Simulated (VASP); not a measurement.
# Fe (P4/nmm) in VASP: single point with PBE

Aim: the single point of Fe with PBE.

All numbers are computed with VASP 6.6.1; they aren't measurements. Logs are shortened: lines on timing, memory, paths and dates and some standing lists are left out, and cuts for length are marked.

## (1) The cell of the first run

The structure is tetragonal, space group P4/nmm (No. 129). The conventional cell has a = 2.830 Å, b = 2.830 Å, c = 2.830 Å, α = 90.00°, β = 90.00°, γ = 90.00°. Within 3.2 Å of Fe (site symmetry 4mm) lie 14 Fe at 2.43 to 2.83 Å.

## (2) Single point, PBE, collinear spin, ferromagnetic start

Contents of INCAR:

```
PREC = Accurate
ENCUT = 600
EDIFF = 1E-6
ISMEAR = -1
SIGMA = 0.1
LREAL = False
LASPH = True
NELM = 200
ALGO = Normal
ISIF = 2
LWAVE = False
LCHARG = True
ISPIN = 2
MAGMOM = 2.2 2.2
LORBIT = 11
LMAXMIX = 4
GGA = PE
LELF = True
LVHAR = True
NBANDS = 19
GGA_COMPAT = False
```

Contents of KPOINTS:

```
regular mesh
0
Gamma
  6 6 6
```

Contents of POSCAR:

```
Fe
1.0
    2.8300000000      0.0000000000      0.0000000000
    0.0000000000      2.8300000000      0.0000000000
    0.0000000000      0.0000000000      2.8300000000
Fe
2
Direct
    0.0100000000      0.0000000000      0.0000000000
    0.5000000000      0.5000000000      0.5000000000
```

Potentials or basis: VASP PAW PBE potentials, release 64 (Fe).

On the command line:

```bash
$ cat potpaw_PBE.64/Fe/POTCAR > POTCAR
$ mpirun -np 1 vasp_std > vasp.out
```

OUTCAR:

```text
PREC = Accurate
   ENCUT = 600
   EDIFF = 1E-6
   ISMEAR = -1
   LREAL = False
   LASPH = True
   NELM = 200
   ISIF = 2
   ISPIN = 2
   LORBIT = 11
   GGA = PE

 ion  position               nearest neighbor table
   1  0.010  0.000  0.000-   2 2.43   2 2.43   2 2.43   2 2.43   2 2.47   2 2.47   2 2.47   2 2.47

   2  0.500  0.500  0.500-   1 2.43   1 2.43   1 2.43   1 2.43   1 2.47   1 2.47   1 2.47   1 2.47

  LATTYP: Found a simple cubic cell.
 ALAT       =     2.8300000000

  Lattice vectors:

 A1 = (   2.8300000000,   0.0000000000,   0.0000000000)
 A2 = (   0.0000000000,   2.8300000000,   0.0000000000)
 A3 = (   0.0000000000,   0.0000000000,   2.8300000000)

Analysis of symmetry for initial positions (statically):
=====================================================================
 Subroutine PRICEL returns:
 Original cell was already a primitive cell.

 Routine SETGRP: Setting up the symmetry group for a
 simple cubic supercell.

 Subroutine GETGRP returns: Found 16 space group operations
 (whereof  8 operations were pure point group operations)
 out of a pool of 48 trial point group operations.

The static configuration has the point symmetry C_4v.
 The point group associated with its full space group is D_4h.

Analysis of symmetry for dynamics (positions and initial velocities):
=====================================================================
 Subroutine PRICEL returns:
 Original cell was already a primitive cell.

 Routine SETGRP: Setting up the symmetry group for a
 simple cubic supercell.

 Subroutine GETGRP returns: Found 16 space group operations
 (whereof  8 operations were pure point group operations)
 out of a pool of 48 trial point group operations.

The dynamic configuration has the point symmetry C_4v.
 The point group associated with its full space group is D_4h.

Analysis of structural, dynamic, and magnetic symmetry:
=====================================================================
 Subroutine PRICEL returns:
 Original cell was already a primitive cell.

 Routine SETGRP: Setting up the symmetry group for a
 simple cubic supercell.

 Subroutine GETGRP returns: Found 16 space group operations
 (whereof  8 operations were pure point group operations)
 out of a pool of 48 trial point group operations.

The overall configuration has the point symmetry C_4v.
 The point group associated with its full space group is D_4h.

 Subroutine INISYM returns: Found 16 space group operations
 (whereof  8 operations are pure point group operations),
[... 116 lines left out ...]
     AMIX_MAG =   1.60;   BMIX_MAG =  1.00
  volume/ion in A,a.u.               =      11.33        76.48
  Fermi-wavevector in a.u.,A,eV,Ry     =   1.457678  2.754613 28.910018  2.124826
  Thomas-Fermi vector in A             =   2.574452
   LORBIT       =     11    0 simple, 1 ext, 2 COOP (PROOUT), +10 PAW based schemes
   GGA     = PE    functional components
   LHFCALC =     F    Hartree Fock is set to
   AEXX    =    0.0000 exact exchange contribution
   IVDW    =     0    specifies the selected vdW correction
   LEPSILON=     F    determine dielectric tensor
   LRPA    =     F    only Hartree local field effects (RPA)
 spin polarized calculation
  energy-cutoff  :      600.00
  volume of cell :       22.67
 maximum number of plane-waves:       768
 NGX is ok and might be reduce to    24

 number of electron      16.0000009 magnetization       4.2437820

 Free energy of the ion-electron system (eV)
  ---------------------------------------------------
  ext. energy  EPLUGINS =         0.00000000
  ---------------------------------------------------
  free energy    TOTEN  =       -16.51679669 eV

  energy without entropy =      -16.46361678  energy(sigma->0) =      -16.49020673

 E-fermi :   5.9132     XC(G=0): -13.1286

 val. band max:        5.9078198730   @ k =   0.3333   0.1667   0.0000
 cond. band min:       6.0099893018   @ k =   0.0000   0.0000   0.0000
 fundamental gap:      0.1021694288
 Fermi energy:         5.9132470522

 spin component 1

 k-point     1 :       0.0000    0.0000    0.0000
  band No.  band energies     occupation
      1      -2.5783      1.00000
      2       1.0178      1.00000
      3       1.0215      1.00000
      4       3.5797      1.00000
      5       3.5825      1.00000
      6       3.5825      1.00000
[... 517 lines left out ...]
     18      27.9952      0.00000
     19      28.3052      0.00000

 [... further k-points ...]

 spin component 2

 k-point     1 :       0.0000    0.0000    0.0000
  band No.  band energies     occupation
      1      -2.4497      1.00000
      2       2.7890      1.00000
      3       2.7929      1.00000
      4       5.4326      0.99189
      5       5.4385      0.99140
      6       5.4387      0.99139
[... 517 lines left out ...]
     18      28.5409      0.00000
     19      28.6719      0.00000

 [... further k-points ...]

------------------------ aborting loop because EDIFF is reached ----------------------------------------

  FORCE on cell =-STRESS in cart. coord.  units (eV):
  Direction    XX          YY          ZZ          XY          YZ          ZX
  --------------------------------------------------------------------------------------
  -------------------------------------------------------------------------------------
  Total       -0.1193347     -0.1069104     -0.1069104      0.0000000      0.0000000      0.0000000
  in kB       -8.4356373     -7.5573822     -7.5573822      0.0000000      0.0000000      0.0000000
  external PRESSURE =      -7.8501339 kB  Pullay stress =       0.0000000 kB

 VOLUME and BASIS-vectors are now :
 -----------------------------------------------------------------------------
  energy-cutoff  :      600.00
  volume of cell :       22.67
      direct lattice vectors                 reciprocal lattice vectors
     2.830000000  0.000000000  0.000000000     0.353356890  0.000000000  0.000000000
     0.000000000  2.830000000  0.000000000     0.000000000  0.353356890  0.000000000
     0.000000000  0.000000000  2.830000000     0.000000000  0.000000000  0.353356890

 POSITION                                       TOTAL-FORCE (eV/Angst)
 -----------------------------------------------------------------------------------
      0.02830      0.00000      0.00000        -0.253842      0.000000     -0.000000
      1.41500      1.41500      1.41500         0.253842     -0.000000      0.000000
 -----------------------------------------------------------------------------------
    total drift:                                0.000002      0.000000      0.000000

  FREE ENERGIE OF THE ION-ELECTRON SYSTEM (eV)
  ---------------------------------------------------
  free  energy   TOTEN  =       -16.5167966890 eV

  energy  without entropy=      -16.4636167763  energy(sigma->0) =      -16.49020673

 total charge

# of ion       s       p       d       tot
------------------------------------------
    1        0.486   0.538   6.252   7.276
    2        0.486   0.538   6.252   7.276
--------------------------------------------------
tot          0.971   1.076  12.504  14.552

 magnetization (x)

# of ion       s       p       d       tot
------------------------------------------
    1       -0.016  -0.065   2.206   2.124
    2       -0.016  -0.065   2.206   2.124
--------------------------------------------------
tot         -0.033  -0.129   4.411   4.249
```

Run time: 24 s. Hardware: 1 thread of Intel Xeon 8481C, shared host; peak memory 0.17 GiB.

What came out:

| Item | Value |
| --- | --- |
| Free energy | -16.5168 eV |
| Pressure | -0.8 GPa |
| Largest force | 0.254 eV/Å |
| Net moment | 4.24 μB per cell |
| Site moments | Fe +2.12 μB |
| Valence electrons inside the program's atomic spheres | Fe 7.28 |

Forces on the atoms (eV/Å):
```
Fe  -0.254  0.000  0.000
Fe   0.254  0.000  0.000
```

Levels at points of the mesh, in eV from the Fermi level:
Spin up:
| k point | band 6 | band 7 | band 8 | band 9 | band 10 | band 11 | band 12 | band 13 | band 14 | band 15 |
| --- | --- | --- | --- | --- | --- | --- | --- | --- | --- | --- |
| (0.00, 0.00, 0.00) | -2.33 | -1.12 | -1.11 | 0.10 | 0.10 | 0.10 | 9.91 | 9.91 | 9.92 | 15.63 |
| (0.50, 0.00, 0.00) | -1.89 | -1.88 | -1.88 | -1.23 | -1.06 | 0.12 | 0.27 | 17.02 | 17.02 | 17.15 |
| (0.00, 0.50, 0.00) | -1.89 | -1.88 | -1.88 | -1.13 | -1.13 | 0.19 | 0.19 | 17.05 | 17.05 | 17.09 |
| (0.50, 0.50, 0.00) | -1.05 | -0.93 | -0.93 | 0.37 | 0.37 | 0.48 | 0.48 | 7.34 | 7.34 | 18.34 |
| (0.00, 0.50, 0.50) | -1.05 | -0.93 | -0.93 | 0.37 | 0.37 | 0.48 | 0.48 | 7.35 | 7.35 | 18.35 |
| (0.50, 0.50, 0.50) | -3.26 | -0.89 | -0.89 | -0.89 | -0.89 | 8.50 | 8.50 | 8.61 | 8.61 | 8.73 |
Spin down:
```tsv
k point	band 3	band 4	band 5	band 6	band 7	band 8	band 9	band 10
(0.00, 0.00, 0.00)	-3.12	-0.48	-0.47	-0.47	1.58	1.58	2.22	2.22
(0.50, 0.00, 0.00)	-0.97	-0.75	-0.10	-0.10	-0.09	-0.09	0.75	0.93
(0.00, 0.50, 0.00)	-0.88	-0.88	-0.10	-0.10	-0.08	-0.08	0.85	0.85
(0.50, 0.50, 0.00)	-1.76	-1.76	0.54	0.54	1.44	1.44	1.84	1.84
(0.00, 0.50, 0.50)	-1.76	-1.76	0.54	0.54	1.43	1.43	1.84	1.84
(0.50, 0.50, 0.50)	-1.93	-1.93	-1.91	-1.91	1.89	1.89	1.89	1.89
```

Caveat: the k points lie up to 0.37 Å⁻¹ apart.
